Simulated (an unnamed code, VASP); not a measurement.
# HfO2 in VASP and in the unnamed code

The input POSCAR:

```
HfO2
1.0
    0.0000000000      2.4615937500      2.5575000000
    2.6534062500      0.0000000000      2.5575000000
    2.6534062500      2.4615937500      0.0000000000
Hf O
1 2
Direct
    0.0000000000      0.0000000000      0.0000000000
    0.2500000000      0.2500000000      0.2500000000
    0.7500000000      0.7500000000      0.7500000000
```

The input INCAR.step1:

```
ALGO = Normal
EDIFF = 1E-4
ENCUT = 520
GGA = PE
ISMEAR = 0
LASPH = True
LCHARG = False
LREAL = False
LWAVE = True
NBANDS = 18
NELM = 60
PREC = Accurate
SIGMA = 0.05
```

File INCAR.step2:

```
ALGO = Normal
EDIFF = 1E-6
ENCUT = 520
ISIF = 2
ISMEAR = 0
ISTART = 1
LASPH = True
LCHARG = False
LMIXTAU = True
LREAL = False
LWAVE = False
METAGGA = R2SCAN
NBANDS = 18
NELM = 60
PREC = Accurate
SIGMA = 0.05
```

Contents of KPOINTS:

```
k-points
0
Gamma
  8 8 8
```

Input for the unnamed code:

```yaml
crystal:
  lattice:
    - [0.0, 2.46159375, 2.5575]
    - [2.65340625, 0.0, 2.5575]
    - [2.65340625, 2.46159375, 0.0]
  atoms:
    - { symbol: Hf, position: [0.0, 0.0, 0.0] }
    - { symbol: O, position: [0.25, 0.25, 0.25] }
    - { symbol: O, position: [0.75, 0.75, 0.75] }
basis:
  ecutwfc: 500
kpoints:
  mp_grid: { grid: [8, 8, 8] }
hamiltonian:
  xc: r2scan
scf:
  occupations: { method: gaussian, width: 0.05 }
output:
  forces: true
  stress: true
  eigenvalues: true
```

Change from the starting cell: strain +0.0375 x Voigt [1, -1, 0, 0, 0, 0], atoms carried along.

Alike in both runs: task single point; functional r2SCAN; k mesh 8 × 8 × 8; occupations gaussian, width 0.05 eV; no spin polarisation.

|  | VASP | unnamed code |
| --- | --- | --- |
| version | VASP 6.6.1 | unnamed code |
| potentials or method | VASP PAW PBE potentials, release 64 (Hf_pv, O) | scalar-relativistic, plane waves, PAW |
| plane-wave cutoff (eV) | 520 | 500 |
| valence electrons in the cell | 22 | 38 |

|  | VASP | unnamed code | unnamed code less VASP |
| --- | --- | --- | --- |
| gap on the k mesh at the Fermi level (eV) | 3.43 | 3.43 | +0.007 |
| least direct gap on the mesh (eV) | 3.66 | 3.66 | +0.002 |
| pressure (GPa) | -11.4 | -7.9 | +3.53 |
| traceless stress, the component that is largest in VASP (GPa) | 18.12 | 17.85 | -0.278 |

VASP's potentials were made for PBE, not for r2SCAN. The functional is the same, so the differences come from potentials, cutoffs and numerics. VASP's potentials hold 22 valence electrons a cell and the unnamed code's 38, so a difference there can come from the potentials and not from the codes.

Neither program's run includes spin-orbit coupling.

Cost of the runs:

- unnamed code: 4.6 s of wall time on 1 thread of an Intel Xeon 6975P-C (Granite Rapids), started by `dft run input.yaml --threads 1 --pin off --max-ram 2560MiB --backend cpu --events-out ev --progress --plain --runs-dir out`.

Each time is that of a single run on a host shared with other jobs, which can slow it. A time includes anything else that the run computed. The unnamed code was a development build.
